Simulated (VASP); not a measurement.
# V (P6/mmm) in VASP: single point with PBE

Aim: the single point of V with PBE.

Program: VASP 6.6.1. These are calculated values, not measurements. Logs are shortened: lines on timing, memory, paths and dates and some standing lists are left out, and cuts for length are marked.

## (1) The cell of the first run

The structure is hexagonal, space group P6/mmm (No. 191). The conventional cell has a = 4.499 Å, b = 4.499 Å, c = 2.758 Å, α = 90.00°, β = 90.00°, γ = 120.00°. V (site symmetry 6/mmm) has 14 V at 2.76 to 2.94 Å within 3.6 Å. Within 3.4 Å of V (site symmetry -6m2) lie 11 V at 2.60 to 2.94 Å.

This isn't the form of V at room conditions, which is bcc.

## (2) Single point, PBE, collinear spin, ferromagnetic start

INCAR

```
PREC = Accurate ; ENCUT = 530
EDIFF = 1E-6 ; ISMEAR = 0
SIGMA = 0.1 ; LREAL = False
LASPH = True ; NELM = 300
ALGO = All ; ISIF = 2
LWAVE = False ; LCHARG = False
ISPIN = 2 ; MAGMOM = 2 2 2
LORBIT = 11 ; LMAXMIX = 4
GGA = PE ; NBANDS = 30
GGA_COMPAT = False ; ISEARCH = 1
KPAR = 4
```

KPOINTS

```
Automatic mesh
0
Gamma
  6 6 6
```

POSCAR

```
V
1.0
    4.4991650026      0.0000000000      0.0000000000
   -2.2495825013      3.8963911880      0.0000000000
    0.0000000000      0.0000000000      2.7581837624
V
3
Direct
    0.0000000000      0.0000000000      0.0000000000
    0.3333333333      0.6666666667      0.5000000000
    0.6666666667      0.3333333333      0.5000000000
```

Potentials or basis: VASP PAW PBE potentials, release 64 (V_sv).

Run with:

```sh
> cat potpaw_PBE.64/V_sv/POTCAR > POTCAR
> mpirun -np 4 vasp_std > vasp.out
```

OUTCAR:

```text
PREC = Accurate
   ENCUT = 530
   EDIFF = 1E-6
   ISMEAR = 0
   LREAL = False
   LASPH = True
   NELM = 300
   ISIF = 2
   ISPIN = 2
   LORBIT = 11
   GGA = PE

 ion  position               nearest neighbor table
   1  0.000  0.000  0.000-
   2  0.333  0.667  0.500-   3 2.60   3 2.60   3 2.60
   3  0.667  0.333  0.500-   2 2.60   2 2.60   2 2.60

  LATTYP: Found a hexagonal cell.
 ALAT       =     4.4991650026
 C/A-ratio  =     0.6130434782

  Lattice vectors:

 A1 = (   4.4991650026,   0.0000000000,   0.0000000000)
 A2 = (  -2.2495825013,   3.8963911880,   0.0000000000)
 A3 = (   0.0000000000,   0.0000000000,   2.7581837624)

Analysis of symmetry for initial positions (statically):
=====================================================================
 Subroutine PRICEL returns:
 Original cell was already a primitive cell.

 Routine SETGRP: Setting up the symmetry group for a
 hexagonal supercell.

 Subroutine GETGRP returns: Found 24 space group operations
 (whereof 24 operations were pure point group operations)
 out of a pool of 24 trial point group operations.

The static configuration has the point symmetry D_6h.

Analysis of symmetry for dynamics (positions and initial velocities):
=====================================================================
 Subroutine PRICEL returns:
 Original cell was already a primitive cell.

 Routine SETGRP: Setting up the symmetry group for a
 hexagonal supercell.

 Subroutine GETGRP returns: Found 24 space group operations
 (whereof 24 operations were pure point group operations)
 out of a pool of 24 trial point group operations.

The dynamic configuration has the point symmetry D_6h.

Analysis of structural, dynamic, and magnetic symmetry:
=====================================================================
 Subroutine PRICEL returns:
 Original cell was already a primitive cell.

 Routine SETGRP: Setting up the symmetry group for a
 hexagonal supercell.

 Subroutine GETGRP returns: Found 24 space group operations
 (whereof 24 operations were pure point group operations)
 out of a pool of 24 trial point group operations.

The overall configuration has the point symmetry D_6h.

 Subroutine INISYM returns: Found 24 space group operations
 (whereof 24 operations are pure point group operations),
 and found     1 'primitive' translations

----------------------------------------------------------------------------------------

                                     Primitive cell

  volume of cell :      48.3524

  direct lattice vectors                    reciprocal lattice vectors
     4.499165003  0.000000000  0.000000000     0.222263464  0.128323871  0.000000000
    -2.249582501  3.896391188  0.000000000     0.000000000  0.256647742  0.000000000
     0.000000000  0.000000000  2.758183762     0.000000000  0.000000000  0.362557424

  length of vectors
     4.499165003  4.499165003  2.758183762     0.256647742  0.256647742  0.362557424

  position of ions in fractional coordinates (direct lattice)
     0.000000000  0.000000000  0.000000000
     0.333333333  0.666666667  0.500000000
     0.666666667  0.333333333  0.500000000

  ion indices of the primitive-cell ions
   primitive index   ion index
                 1           1
                 2           2
                 3           3

----------------------------------------------------------------------------------------

 KPOINTS: Automatic mesh

Automatic generation of k-mesh.
 Grid dimensions read from file:
 generate k-points for:    6    6    6

 Generating k-lattice:

  Cartesian coordinates                     Fractional coordinates (reciprocal lattice)
     0.037043911  0.021387312  0.000000000     0.166666667 -0.000000000  0.000000000
     0.000000000  0.042774624  0.000000000     0.000000000  0.166666667  0.000000000
     0.000000000  0.000000000  0.060426237     0.000000000  0.000000000  0.166666667

  Length of vectors
     0.042774624  0.042774624  0.060426237

  Shift w.r.t. Gamma in fractional coordinates (k-lattice)
     0.000000000  0.000000000  0.000000000

 Subroutine IBZKPT returns following result:
 ===========================================

 Found     28 irreducible k-points:

 Following reciprocal coordinates:
            Coordinates               Weight
  0.000000  0.000000  0.000000      1.000000
  0.166667  0.000000  0.000000      6.000000
  0.333333  0.000000  0.000000      6.000000
  0.500000  0.000000  0.000000      3.000000
  0.166667  0.166667  0.000000      6.000000
  0.333333  0.166667  0.000000     12.000000
[... 16 lines left out ...]
  0.166667  0.000000  0.500000      6.000000
  0.333333  0.000000  0.500000      6.000000
 [... further k-points ...]
   k-points           NKPTS =     28   k-points in BZ     NKDIM =     28   number of bands    NBANDS=     30
   number of dos      NEDOS =    301   number of ions     NIONS =      3
   total plane-waves  NPLWV =  31104
   dimension x,y,z NGX =    36 NGY =   36 NGZ =   24
   dimension x,y,z NGXF=    72 NGYF=   72 NGZF=   48
   ions per type =               3
   NGX,Y,Z   is equivalent  to a cutoff of  13.30, 13.30, 14.47 a.u.
   NGXF,Y,Z  is equivalent  to a cutoff of  26.60, 26.60, 28.93 a.u.
 SYSTEM =  unknown system
   PREC   = accura    normal or accurate (medium, high low for compatibility)
   ISTART =      0    job   : 0-new  1-cont  2-samecut
   ICHARG =      2    charge: 1-file 2-atom 10-const
   ISPIN  =      2    spin polarized calculation?
   LNONCOLLINEAR =      F non collinear calculations
   LSORBIT =      F    spin-orbit coupling
   LASPH  =      T    aspherical Exc in radial PAW
   ENCUT  =  530.0 eV  38.95 Ry    6.24 a.u.   8.45  8.45  5.18*2*pi/ulx,y,z
   NELM   =    300;   NELMIN=  2; NELMDL= -5     # of ELM steps
   EDIFF  = 0.1E-05   stopping-criterion for ELM
   LREAL  =      F    real-space projection
   EDIFFG = 0.1E-04   stopping-criterion for IOM
   NSW    =      0    number of steps for IOM
   IBRION =     -1    ionic relax: 0-MD 1-quasi-New 2-CG
   NFREE  =      0    steps in history (QN), initial steepest desc. (CG)
   ISIF   =      2    stress and relaxation
   ISYM   =      2    0-nonsym 1-usesym 2-fastsym
   POTIM  = 0.5000    time-step for ionic-motion
   TEBEG  =    0.0;   TEEND  =   0.0 temperature during run
   PSTRESS=    0.0 pullay stress
   NELECT =      39.0000    total number of electrons
   NUPDOWN=      -1.0000    fix difference up-down
   EMIN   =  10.00;   EMAX   =-10.00  energy-range for DOS
   EFERMI =   0.00;   METHOD = LEGACY
   ISMEAR =     0;   SIGMA  =   0.10  broadening in eV -4-tet -1-fermi 0-gaus
   EFERMI_NEDOS =   21; number of points for ismear=-14 and -15
   IALGO  =     58    algorithm
   IMIX   =      4    mixing-type and parameters
     AMIX     =   0.40;   BMIX     =  1.00
     AMIX_MAG =   1.60;   BMIX_MAG =  1.00
  volume/ion in A,a.u.               =      16.12       108.77
  Fermi-wavevector in a.u.,A,eV,Ry     =   1.523902  2.879758 31.596516  2.322278
  Thomas-Fermi vector in A             =   2.632282
   LORBIT       =     11    0 simple, 1 ext, 2 COOP (PROOUT), +10 PAW based schemes
   GGA     = PE    functional components
   LHFCALC =     F    Hartree Fock is set to
   AEXX    =    0.0000 exact exchange contribution
   IVDW    =     0    specifies the selected vdW correction
   LEPSILON=     F    determine dielectric tensor
   LRPA    =     F    only Hartree local field effects (RPA)
 spin polarized calculation
 Gauss-broadening in eV      SIGMA  =   0.10
  energy-cutoff  :      530.00
  volume of cell :       48.35
 maximum number of plane-waves:      1402
 NGX is ok and might be reduce to    36

 number of electron      39.0000024 magnetization       0.9745173

 Free energy of the ion-electron system (eV)
  ---------------------------------------------------
  ext. energy  EPLUGINS =         0.00000000
  ---------------------------------------------------
  free energy    TOTEN  =       -25.76032915 eV

  energy without entropy =      -25.73698805  energy(sigma->0) =      -25.74865860

 E-fermi :   8.0736     XC(G=0): -11.9377

 val. band max:        8.0438762886   @ k =   0.3333   0.3333   0.5000
 cond. band min:       8.0832610433   @ k =   0.3333   0.0000   0.3333
 fundamental gap:      0.0393847547
 Fermi energy:         8.0735779837

 spin component 1

 k-point     1 :       0.0000    0.0000    0.0000
  band No.  band energies     occupation
      1     -56.7805      1.00000
      2     -56.0921      1.00000
      3     -55.9714      1.00000
      4     -30.5984      1.00000
      5     -30.5984      1.00000
      6     -30.4280      1.00000
[... 22 lines left out ...]
     29      14.9103      0.00000
     30      14.9407      0.00000

 k-point     2 :       0.1667    0.0000    0.0000
  band No.  band energies     occupation
      1     -56.7800      1.00000
      2     -56.0855      1.00000
      3     -55.9788      1.00000
      4     -30.6051      1.00000
      5     -30.5996      1.00000
      6     -30.4270      1.00000
[... 22 lines left out ...]
     29      12.7981      0.00000
     30      13.0767      0.00000

 k-point     3 :       0.3333    0.0000    0.0000
  band No.  band energies     occupation
      1     -56.7790      1.00000
      2     -56.0680      1.00000
      3     -55.9976      1.00000
      4     -30.6182      1.00000
      5     -30.5946      1.00000
      6     -30.4252      1.00000
[... 682 lines left out ...]
     29      12.1172      0.00000
     30      15.9729      0.00000

 k-point    24 :       0.3333    0.0000    0.5000
  band No.  band energies     occupation
      1     -56.7376      1.00000
      2     -56.0271      1.00000
      3     -55.9578      1.00000
      4     -30.7725      1.00000
      5     -30.5650      1.00000
      6     -30.5446      1.00000
[... 22 lines left out ...]
     29      12.0784      0.00000
     30      14.7162      0.00000

 [... further k-points ...]

 spin component 2

 k-point     1 :       0.0000    0.0000    0.0000
  band No.  band energies     occupation
      1     -56.2828      1.00000
      2     -56.1564      1.00000
      3     -55.5922      1.00000
      4     -30.2753      1.00000
      5     -30.2753      1.00000
      6     -29.9092      1.00000
[... 22 lines left out ...]
     29      15.1836      0.00000
     30      15.2064      0.00000

 k-point     2 :       0.1667    0.0000    0.0000
  band No.  band energies     occupation
      1     -56.2751      1.00000
      2     -56.1638      1.00000
      3     -55.5927      1.00000
      4     -30.2913      1.00000
      5     -30.2625      1.00000
      6     -29.9127      1.00000
[... 22 lines left out ...]
     29      13.0272      0.00000
     30      13.3098      0.00000

 k-point     3 :       0.3333    0.0000    0.0000
  band No.  band energies     occupation
      1     -56.2553      1.00000
      2     -56.1829      1.00000
      3     -55.5937      1.00000
      4     -30.3197      1.00000
      5     -30.2189      1.00000
      6     -29.9466      1.00000
[... 682 lines left out ...]
     29      12.0413      0.00000
     30      16.0463      0.00000

 k-point    24 :       0.3333    0.0000    0.5000
  band No.  band energies     occupation
      1     -56.2132      1.00000
      2     -56.1432      1.00000
      3     -55.5536      1.00000
      4     -30.2576      1.00000
      5     -30.2038      1.00000
      6     -30.1823      1.00000
[... 22 lines left out ...]
     29      11.9792      0.00000
     30      14.9542      0.00000

 [... further k-points ...]

------------------------ aborting loop because EDIFF is reached ----------------------------------------

  FORCE on cell =-STRESS in cart. coord.  units (eV):
  Direction    XX          YY          ZZ          XY          YZ          ZX
  --------------------------------------------------------------------------------------
  -------------------------------------------------------------------------------------
  Total       -3.9598122     -3.9598122     -8.4864248      0.0000000      0.0000000      0.0000000
  in kB     -131.2101723   -131.2101723   -281.2015294      0.0000000      0.0000000      0.0000000
  external PRESSURE =    -181.2072913 kB  Pullay stress =       0.0000000 kB

 VOLUME and BASIS-vectors are now :
 -----------------------------------------------------------------------------
  energy-cutoff  :      530.00
  volume of cell :       48.35
      direct lattice vectors                 reciprocal lattice vectors
     4.499165003  0.000000000  0.000000000     0.222263464  0.128323871  0.000000000
    -2.249582501  3.896391188  0.000000000     0.000000000  0.256647742  0.000000000
     0.000000000  0.000000000  2.758183762     0.000000000  0.000000000  0.362557424

 POSITION                                       TOTAL-FORCE (eV/Angst)
 -----------------------------------------------------------------------------------
      0.00000      0.00000      0.00000        -0.000000      0.000000     -0.000000
     -0.00000      2.59759      1.37909        -0.000000     -0.000000      0.000000
      2.24958      1.29880      1.37909         0.000000      0.000000     -0.000000
 -----------------------------------------------------------------------------------
    total drift:                                0.000000      0.000000     -0.000000

  FREE ENERGIE OF THE ION-ELECTRON SYSTEM (eV)
  ---------------------------------------------------
  free  energy   TOTEN  =       -25.7603291524 eV

  energy  without entropy=      -25.7369643493  energy(sigma->0) =      -25.74864675

 total charge

# of ion       s       p       d       tot
------------------------------------------
    1        2.286   6.174   2.878  11.339
    2        2.307   6.161   2.977  11.445
    3        2.307   6.161   2.977  11.445
--------------------------------------------------
tot          6.901  18.495   8.833  34.229

 magnetization (x)

# of ion       s       p       d       tot
------------------------------------------
    1        0.017   0.024   1.180   1.221
    2       -0.011  -0.003  -0.190  -0.204
    3       -0.011  -0.003  -0.190  -0.204
--------------------------------------------------
tot         -0.005   0.018   0.800   0.813
```

It took 68 s on 4 MPI ranks of Intel Xeon Platinum 8488C (Sapphire Rapids), shared host; peak memory 0.28 GiB.

What came out:

| Item | Value |
| --- | --- |
| Free energy | -25.7603 eV |
| Pressure | -18.1 GPa |
| Band gap on the k mesh | zero (filled and empty bands overlap) |
| Net moment | 0.97 μB per cell |
| Site moments | V +1.22, -0.20 (each value once) μB |
| Valence electrons inside the program's atomic spheres | V 11.34, 11.45 (each value once) |

Levels at points of the mesh, in eV from the Fermi level:
Spin up:
| k point | band 17 | band 18 | band 19 | band 20 | band 21 | band 22 | band 23 | band 24 |
| --- | --- | --- | --- | --- | --- | --- | --- | --- |
| (0.00, 0.00, 0.00) | -1.16 | -1.16 | -0.61 | -0.43 | 0.35 | 0.35 | 0.69 | 0.69 |
| (0.50, 0.00, 0.00) | -0.96 | -0.91 | -0.87 | -0.40 | 0.17 | 0.67 | 0.78 | 1.17 |
| (0.00, 0.00, 0.50) | -2.26 | -2.26 | 0.30 | 0.30 | 0.47 | 0.47 | 1.56 | 1.56 |
| (0.50, 0.00, 0.50) | -1.15 | -1.12 | -0.58 | -0.24 | 0.22 | 0.36 | 1.20 | 1.75 |
Spin down:
```csv
k point,band 15,band 16,band 17,band 18,band 19,band 20,band 21,band 22,band 23,band 24
"(0.00, 0.00, 0.00)",-1.18,-1.18,-1.07,-1.07,-0.82,0.24,0.66,0.66,0.98,0.98
"(0.50, 0.00, 0.00)",-2.89,-1.18,-1.17,-1.01,-0.13,0.23,0.41,0.81,1.10,1.33
"(0.00, 0.00, 0.50)",-2.30,-1.90,-1.90,-1.82,0.19,0.19,0.31,0.31,2.43,2.43
"(0.50, 0.00, 0.50)",-2.09,-1.50,-1.27,-1.08,0.06,0.24,0.31,0.82,1.27,1.72
```

Caveat: the k points lie up to 0.38 Å⁻¹ apart, too coarse for converged energies and pressures of a metal.

The gap in the log of VASP goes by the Fermi energy; the results here count the filled bands.